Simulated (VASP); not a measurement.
# AlCo (P4/mmm) in VASP: notebook, part 2 of 3

VASP 6.6.1. Earlier steps stand in the parts before.

## (4) Single point, PBEsol

This run uses another cell than the first one, of the same volume but with other edges.

INCAR reads:

```
SYSTEM = AlCo
  PREC = Accurate
  ENCUT = 520
  EDIFF = 1E-6
  ISMEAR = 0
  SIGMA = 0.15
  LREAL = .False.
  LASPH = .True.
  NELM = 100
  ALGO = Fast
  ISIF = 2
  LWAVE = .False.
  LCHARG = .False.
  GGA = PS
  NBANDS = 13
```

KPOINTS reads:

```
Automatic mesh
0
Gamma
  24 24 24
  0 0 0
```

POSCAR reads:

```
AlCo
1.0
    2.9797109466      0.0000000000      0.0000000000
    0.0000000000      2.9797109466      0.0000000000
    0.0000000000      0.0000000000      2.5327543046
Al Co
1 1
Direct
    0.0000000000      0.0000000000      0.0000000000
    0.5000000000      0.5000000000      0.5000000000
```

Potentials or basis: VASP PAW PBE potentials, release 64 (Al, Co).

The run is started by

```console
$ cat potpaw_PBE.64/Al/POTCAR potpaw_PBE.64/Co/POTCAR > POTCAR
$ mpirun -np 1 vasp_std > vasp.out
```

OUTCAR:

```text
SYSTEM = AlCo
   PREC = Accurate
   ENCUT = 520
   EDIFF = 1E-6
   ISMEAR = 0
   LREAL = .False.
   LASPH = .True.
   NELM = 100
   ISIF = 2
   GGA = PS

 ion  position               nearest neighbor table
   1  0.000  0.000  0.000-   2 2.46   2 2.46   2 2.46   2 2.46   2 2.46   2 2.46   2 2.46   2 2.46

   2  0.500  0.500  0.500-   1 2.46   1 2.46   1 2.46   1 2.46   1 2.46   1 2.46   1 2.46   1 2.46

  LATTYP: Found a simple tetragonal cell.
 ALAT       =     2.9797109466
 C/A-ratio  =     0.8500000000

  Lattice vectors:

 A1 = (   2.9797109466,   0.0000000000,   0.0000000000)
 A2 = (   0.0000000000,   2.9797109466,   0.0000000000)
 A3 = (   0.0000000000,   0.0000000000,   2.5327543046)

Analysis of symmetry for initial positions (statically):
=====================================================================
 Subroutine PRICEL returns:
 Original cell was already a primitive cell.

 Routine SETGRP: Setting up the symmetry group for a
 simple tetragonal supercell.

 Subroutine GETGRP returns: Found 16 space group operations
 (whereof 16 operations were pure point group operations)
 out of a pool of 16 trial point group operations.

The static configuration has the point symmetry D_4h.

[... 178 lines left out ...]
      8      15.0097      0.00000
      9      19.0660      0.00000
     10      19.2780      0.00000
     11      21.4648      0.00000
     12      27.6025      0.00000
     13      30.3702      0.00000
[... 354 lines left out ...]
  band No.  band energies     occupation
      1       2.9595      2.00000
      2       4.2943      2.00000
      3       8.2185      2.00000
      4       8.6615      2.00000
      5       9.9319      2.00000
      6      10.4242      1.96908
      7      10.5862      1.47181
      8      18.2504      0.00000
      9      19.3023      0.00000
     10      21.2316      0.00000
     11      25.1813      0.00000
     12      26.1268      0.00000
     13      26.5385      0.00000

 [... further k-points ...]

------------------------ aborting loop because EDIFF is reached ----------------------------------------

  FORCE on cell =-STRESS in cart. coord.  units (eV):
  Direction    XX          YY          ZZ          XY          YZ          ZX
  --------------------------------------------------------------------------------------
  -------------------------------------------------------------------------------------
  Total       -1.4163318     -1.4163318      4.3993184      0.0000000      0.0000000      0.0000000
  in kB     -100.9100127   -100.9100127    313.4401630      0.0000000      0.0000000      0.0000000
  external PRESSURE =      37.2067125 kB  Pullay stress =       0.0000000 kB

 VOLUME and BASIS-vectors are now :
 -----------------------------------------------------------------------------
  energy-cutoff  :      520.00
  volume of cell :       22.49
      direct lattice vectors                 reciprocal lattice vectors
     2.979710947  0.000000000  0.000000000     0.335603023  0.000000000  0.000000000
     0.000000000  2.979710947  0.000000000     0.000000000  0.335603023  0.000000000
     0.000000000  0.000000000  2.532754305     0.000000000  0.000000000  0.394827085

 POSITION                                       TOTAL-FORCE (eV/Angst)
 -----------------------------------------------------------------------------------
      0.00000      0.00000      0.00000         0.000000      0.000000      0.000000
      1.48986      1.48986      1.26638         0.000000      0.000000      0.000000
 -----------------------------------------------------------------------------------
    total drift:                                0.000000     -0.000000     -0.000000

  FREE ENERGIE OF THE ION-ELECTRON SYSTEM (eV)
  ---------------------------------------------------
  free  energy   TOTEN  =       -12.7949782207 eV

  energy  without entropy=      -12.7784657870  energy(sigma->0) =      -12.78672200
```

OSZICAR:

```text
N       E                     dE             d eps       ncg     rms          rms(c)
DAV:   1     0.358161468187E+02    0.35816E+02   -0.52460E+03 31102   0.975E+02
DAV:   2    -0.129982150911E+02   -0.48814E+02   -0.44646E+02 32398   0.174E+02
DAV:   3    -0.146340065886E+02   -0.16358E+01   -0.16209E+01 37313   0.365E+01
DAV:   4    -0.146587040084E+02   -0.24697E-01   -0.24689E-01 36115   0.408E+00
DAV:   5    -0.146595238769E+02   -0.81987E-03   -0.81985E-03 38398   0.806E-01    0.135E+01
RMM:   6    -0.175207184712E+02   -0.28612E+01   -0.17075E+01 36612   0.537E+01    0.185E+01
RMM:   7    -0.128266413171E+02    0.46941E+01   -0.50108E+00 33017   0.280E+01    0.259E+00
RMM:   8    -0.128079033891E+02    0.18738E-01   -0.42195E-02 33814   0.157E+00    0.105E+00
RMM:   9    -0.128106200305E+02   -0.27166E-02   -0.40440E-02 36799   0.171E+00    0.111E+00
RMM:  10    -0.127949089384E+02    0.15711E-01   -0.16372E-02 36656   0.172E+00    0.148E-01
RMM:  11    -0.127950848517E+02   -0.17591E-03   -0.12993E-03 42065   0.255E-01    0.127E-01
RMM:  12    -0.127949737676E+02    0.11108E-03   -0.28718E-04 44346   0.158E-01    0.552E-02
RMM:  13    -0.127949773601E+02   -0.35925E-05   -0.79457E-05 41430   0.573E-02    0.115E-02
RMM:  14    -0.127949774332E+02   -0.73127E-07   -0.16211E-05 43475   0.263E-02    0.794E-03
RMM:  15    -0.127949782207E+02   -0.78746E-06   -0.13926E-06 27345   0.101E-02
   1 F= -.12794978E+02 E0= -.12786722E+02  d E =-.165124E-01
```

stdout:

```text
POSCAR found type information on POSCAR AlCo
 POSCAR found :  2 types and       2 ions
 scaLAPACK will be used
 -----------------------------------------------------------------------------
|                                                                             |
|                                                                             |
|     You enforced a specific xc type in the INCAR file but a different       |
|     I HOPE YOU KNOW WHAT YOU ARE DOING!                                     |
|                                                                             |
 -----------------------------------------------------------------------------

 LDA part: xc-table for (Slater+PW92), standard interpolation
 POSCAR, INCAR and KPOINTS ok, starting setup
 FFT: planning ... GRIDC
 FFT: planning ... GRID_SOFT
 FFT: planning ... GRID
 WAVECAR not read
 entering main loop
WARNING in EDDRMM: call to ZHEGV failed, returncode =   6  3     13
```

It took 94 s on 1 thread of Intel Xeon 6975P-C (Granite Rapids), shared host; peak memory 0.46 GiB.

Results:

```yaml
Free_energy: -12.7950 eV
Pressure: 3.7 GPa
Band_gap_on_the_k_mesh: zero (bands 6 and 7 overlap by 2.86 eV)
```

Stress tensor (GPa, compression positive):
```
-10.09   0.00   0.00
  0.00 -10.09   0.00
  0.00   0.00  31.34
```

Levels at points of the mesh, in eV from the Fermi level:
```csv
k point,band 4,band 5,band 6,band 7,band 8,band 9
"(0.00, 0.00, 0.00)",-1.04,-0.29,-0.29,4.36,4.36,8.41
"(0.50, 0.00, 0.00)",-1.99,-0.73,-0.22,-0.08,8.00,8.96
"(0.50, 0.50, 0.00)",-3.23,-0.65,-0.65,-0.36,1.62,2.84
"(0.00, 0.00, 0.50)",-1.89,-1.89,-0.76,1.44,8.83,9.56
"(0.50, 0.00, 0.50)",-1.70,-1.53,-1.49,0.01,3.54,4.37
"(0.50, 0.50, 0.50)",-0.24,0.31,2.50,2.50,3.10,4.48
```

Caveat: the cell stands under pressure; the PAW data sets were made with another functional, which shifts forces and pressure a little; the run has no spin polarisation.

## (5) Single point, PBEsol

This run uses another cell than the first one, of the same volume but with other edges.

INCAR reads:

```
  PREC = Accurate
  ENCUT = 520
  EDIFF = 1E-6
  ISMEAR = 0
  SIGMA = 0.15
  LREAL = F
  LASPH = T
  NELM = 100
  ALGO = Fast
  ISIF = 2
  LWAVE = F
  LCHARG = F
  GGA = PS
  NBANDS = 13
```

KPOINTS reads:

```
Automatic mesh
0
Gamma
  24 24 24
```

POSCAR reads:

```
AlCo
1.0
    2.6561546837      0.0000000000      0.0000000000
    0.0000000000      2.6561546837      0.0000000000
    0.0000000000      0.0000000000      3.1873856204
Al Co
1 1
Direct
    0.0000000000      0.0000000000      0.0000000000
    0.5000000000      0.5000000000      0.5000000000
```

Potentials or basis: VASP PAW PBE potentials, release 64 (Al, Co).

The run is started by

```console
$ cat potpaw_PBE.64/Al/POTCAR potpaw_PBE.64/Co/POTCAR > POTCAR
$ mpirun -np 1 vasp_std > vasp.out
```

OUTCAR:

```text
PREC = Accurate
   ENCUT = 520
   EDIFF = 1E-6
   ISMEAR = 0
   LREAL = F
   LASPH = T
   NELM = 100
   ISIF = 2
   GGA = PS

 ion  position               nearest neighbor table
   1  0.000  0.000  0.000-   2 2.46   2 2.46   2 2.46   2 2.46   2 2.46   2 2.46   2 2.46   2 2.46

   2  0.500  0.500  0.500-   1 2.46   1 2.46   1 2.46   1 2.46   1 2.46   1 2.46   1 2.46   1 2.46

  LATTYP: Found a simple tetragonal cell.
 ALAT       =     2.6561546837
 C/A-ratio  =     1.2000000000

  Lattice vectors:

 A1 = (   2.6561546837,   0.0000000000,   0.0000000000)
 A2 = (   0.0000000000,   2.6561546837,   0.0000000000)
 A3 = (   0.0000000000,   0.0000000000,   3.1873856204)

Analysis of symmetry for initial positions (statically):
=====================================================================
 Subroutine PRICEL returns:
 Original cell was already a primitive cell.

 Routine SETGRP: Setting up the symmetry group for a
 simple tetragonal supercell.

 Subroutine GETGRP returns: Found 16 space group operations
 (whereof 16 operations were pure point group operations)
 out of a pool of 16 trial point group operations.

The static configuration has the point symmetry D_4h.

Analysis of symmetry for dynamics (positions and initial velocities):
=====================================================================
 Subroutine PRICEL returns:
 Original cell was already a primitive cell.

 Routine SETGRP: Setting up the symmetry group for a
 simple tetragonal supercell.

 Subroutine GETGRP returns: Found 16 space group operations
 (whereof 16 operations were pure point group operations)
 out of a pool of 16 trial point group operations.

The dynamic configuration has the point symmetry D_4h.

 Subroutine INISYM returns: Found 16 space group operations
 (whereof 16 operations are pure point group operations),
 and found     1 'primitive' translations

----------------------------------------------------------------------------------------

                                     Primitive cell

  volume of cell :      22.4875

  direct lattice vectors                    reciprocal lattice vectors
     2.656154684  0.000000000  0.000000000     0.376484098  0.000000000  0.000000000
     0.000000000  2.656154684  0.000000000     0.000000000  0.376484098  0.000000000
     0.000000000  0.000000000  3.187385620     0.000000000  0.000000000  0.313736748

  length of vectors
     2.656154684  2.656154684  3.187385620     0.376484098  0.376484098  0.313736748

  position of ions in fractional coordinates (direct lattice)
     0.000000000  0.000000000  0.000000000
     0.500000000  0.500000000  0.500000000

  ion indices of the primitive-cell ions
   primitive index   ion index
                 1           1
                 2           2

----------------------------------------------------------------------------------------

 KPOINTS: Automatic mesh

Automatic generation of k-mesh.
 Grid dimensions read from file:
 generate k-points for:   24   24   24

 Generating k-lattice:

[... 40 lines left out ...]
  0.416667  0.041667  0.000000      8.000000
  0.458333  0.041667  0.000000      8.000000
 [... further k-points ...]
   k-points           NKPTS =   1183   k-points in BZ     NKDIM =   1183   number of bands    NBANDS=     13
   number of dos      NEDOS =    301   number of ions     NIONS =      2
   total plane-waves  NPLWV =   9600
   dimension x,y,z NGX =    20 NGY =   20 NGZ =   24
   dimension x,y,z NGXF=    40 NGYF=   40 NGZF=   48
   ions per type =               1   1
   NGX,Y,Z   is equivalent  to a cutoff of  12.52, 12.52, 12.52 a.u.
   NGXF,Y,Z  is equivalent  to a cutoff of  25.04, 25.04, 25.04 a.u.
 SYSTEM =  unknown system
   PREC   = accura    normal or accurate (medium, high low for compatibility)
   ISTART =      0    job   : 0-new  1-cont  2-samecut
   ICHARG =      2    charge: 1-file 2-atom 10-const
   ISPIN  =      1    spin polarized calculation?
   LNONCOLLINEAR =      F non collinear calculations
   LSORBIT =      F    spin-orbit coupling
   LASPH  =      T    aspherical Exc in radial PAW
   ENCUT  =  520.0 eV  38.22 Ry    6.18 a.u.   4.94  4.94  5.93*2*pi/ulx,y,z
   NELM   =    100;   NELMIN=  2; NELMDL= -5     # of ELM steps
   EDIFF  = 0.1E-05   stopping-criterion for ELM
   LREAL  =      F    real-space projection
   EDIFFG = 0.1E-04   stopping-criterion for IOM
   NSW    =      0    number of steps for IOM
   IBRION =     -1    ionic relax: 0-MD 1-quasi-New 2-CG
   NFREE  =      0    steps in history (QN), initial steepest desc. (CG)
   ISIF   =      2    stress and relaxation
   ISYM   =      2    0-nonsym 1-usesym 2-fastsym
   POTIM  = 0.5000    time-step for ionic-motion
   TEBEG  =    0.0;   TEEND  =   0.0 temperature during run
   PSTRESS=    0.0 pullay stress
   NELECT =      12.0000    total number of electrons
   NUPDOWN=      -1.0000    fix difference up-down
   EMIN   =  10.00;   EMAX   =-10.00  energy-range for DOS
   EFERMI =   0.00;   METHOD = LEGACY
   ISMEAR =     0;   SIGMA  =   0.15  broadening in eV -4-tet -1-fermi 0-gaus
   EFERMI_NEDOS =   21; number of points for ismear=-14 and -15
   IALGO  =     68    algorithm
   IMIX   =      4    mixing-type and parameters
     AMIX     =   0.40;   BMIX     =  1.00
     AMIX_MAG =   1.60;   BMIX_MAG =  1.00
  volume/ion in A,a.u.               =      11.24        75.88
  Fermi-wavevector in a.u.,A,eV,Ry     =   1.327868  2.509306 23.990236  1.763233
  Thomas-Fermi vector in A             =   2.457148
   LORBIT       =      0    0 simple, 1 ext, 2 COOP (PROOUT), +10 PAW based schemes
   GGA     = PS    functional components
   LHFCALC =     F    Hartree Fock is set to
   AEXX    =    0.0000 exact exchange contribution
   IVDW    =     0    specifies the selected vdW correction
   LEPSILON=     F    determine dielectric tensor
   LRPA    =     F    only Hartree local field effects (RPA)
 non-spin polarized calculation
 RMM-DIIS sequential band-by-band and
 Gauss-broadening in eV      SIGMA  =   0.15
  energy-cutoff  :      520.00
  volume of cell :       22.49
 maximum number of plane-waves:       622
 NGX is ok and might be reduce to    20

 number of electron      11.9999996 magnetization

 Free energy of the ion-electron system (eV)
  ---------------------------------------------------
  ext. energy  EPLUGINS =         0.00000000
  ---------------------------------------------------
  free energy    TOTEN  =       -12.90894412 eV

  energy without entropy =      -12.89567364  energy(sigma->0) =      -12.90230888

 E-fermi :  10.5075     XC(G=0): -12.5258

 val. band max:       10.5055621945   @ k =   0.0000   0.0000   0.1667
 cond. band min:      10.5084008249   @ k =   0.4583   0.1667   0.5000
 fundamental gap:      0.0028386304
 Fermi energy:        10.5074604875

 k-point     1 :       0.0000    0.0000    0.0000
  band No.  band energies     occupation
      1      -0.4669      2.00000
      2       7.5511      2.00000
      3       7.8924      2.00000
      4       9.9547      2.00000
      5       9.9547      2.00000
      6      10.4969      1.07924
      7      12.9654      0.00000
      8      18.0934      0.00000
      9      19.3156      0.00000
     10      19.3156      0.00000
     11      20.2730      0.00000
     12      27.5364      0.00000
     13      31.8923      0.00000
[... 354 lines left out ...]
  band No.  band energies     occupation
      1       3.7781      2.00000
      2       5.2565      2.00000
      3       8.2996      2.00000
      4       8.4519      2.00000
      5       9.5691      2.00000
      6      10.1010      1.99987
      7      11.6577      0.00000
      8      17.9696      0.00000
      9      18.5785      0.00000
     10      20.7561      0.00000
     11      23.1842      0.00000
     12      24.3540      0.00000
     13      25.2464      0.00000

 [... further k-points ...]

------------------------ aborting loop because EDIFF is reached ----------------------------------------

  FORCE on cell =-STRESS in cart. coord.  units (eV):
  Direction    XX          YY          ZZ          XY          YZ          ZX
  --------------------------------------------------------------------------------------
  -------------------------------------------------------------------------------------
  Total        1.2116462      1.2116462     -1.2441786      0.0000000      0.0000000     -0.0000000
  in kB       86.3266870     86.3266870    -88.6445395      0.0000000      0.0000000     -0.0000000
  external PRESSURE =      28.0029449 kB  Pullay stress =       0.0000000 kB

 VOLUME and BASIS-vectors are now :
 -----------------------------------------------------------------------------
  energy-cutoff  :      520.00
  volume of cell :       22.49
      direct lattice vectors                 reciprocal lattice vectors
     2.656154684  0.000000000  0.000000000     0.376484098  0.000000000  0.000000000
     0.000000000  2.656154684  0.000000000     0.000000000  0.376484098  0.000000000
     0.000000000  0.000000000  3.187385620     0.000000000  0.000000000  0.313736748

 POSITION                                       TOTAL-FORCE (eV/Angst)
 -----------------------------------------------------------------------------------
      0.00000      0.00000      0.00000         0.000000      0.000000      0.000000
      1.32808      1.32808      1.59369         0.000000      0.000000      0.000000
 -----------------------------------------------------------------------------------
    total drift:                               -0.000000      0.000000      0.000000

  FREE ENERGIE OF THE ION-ELECTRON SYSTEM (eV)
  ---------------------------------------------------
  free  energy   TOTEN  =       -12.9089441226 eV

  energy  without entropy=      -12.8956736356  energy(sigma->0) =      -12.90230888
```

stdout:

```text
POSCAR found type information on POSCAR AlCo
 POSCAR found :  2 types and       2 ions
 scaLAPACK will be used
 -----------------------------------------------------------------------------
|                                                                             |
|                                                                             |
|     You enforced a specific xc type in the INCAR file but a different       |
|     I HOPE YOU KNOW WHAT YOU ARE DOING!                                     |
|                                                                             |
 -----------------------------------------------------------------------------

 LDA part: xc-table for (Slater+PW92), standard interpolation
 POSCAR, INCAR and KPOINTS ok, starting setup
 FFT: planning ... GRIDC
 FFT: planning ... GRID_SOFT
 FFT: planning ... GRID
 WAVECAR not read
 entering main loop
WARNING in EDDRMM: call to ZHEGV failed, returncode =   6  3     13
```

Run time: 1.8 min. Hardware: 1 thread of Intel Xeon 6975P-C (Granite Rapids), shared host; peak memory 0.45 GiB.

What came out:

| Quantity | Value |
| --- | --- |
| Free energy | -12.9089 eV |
| Pressure | 2.8 GPa |
| Band gap on the k mesh | zero (bands 6 and 7 overlap by 2.95 eV) |

Caveat: the PAW data sets were made with another functional, which shifts forces and pressure a little; the run has no spin polarisation.

(Continued in part 3 of 3.)
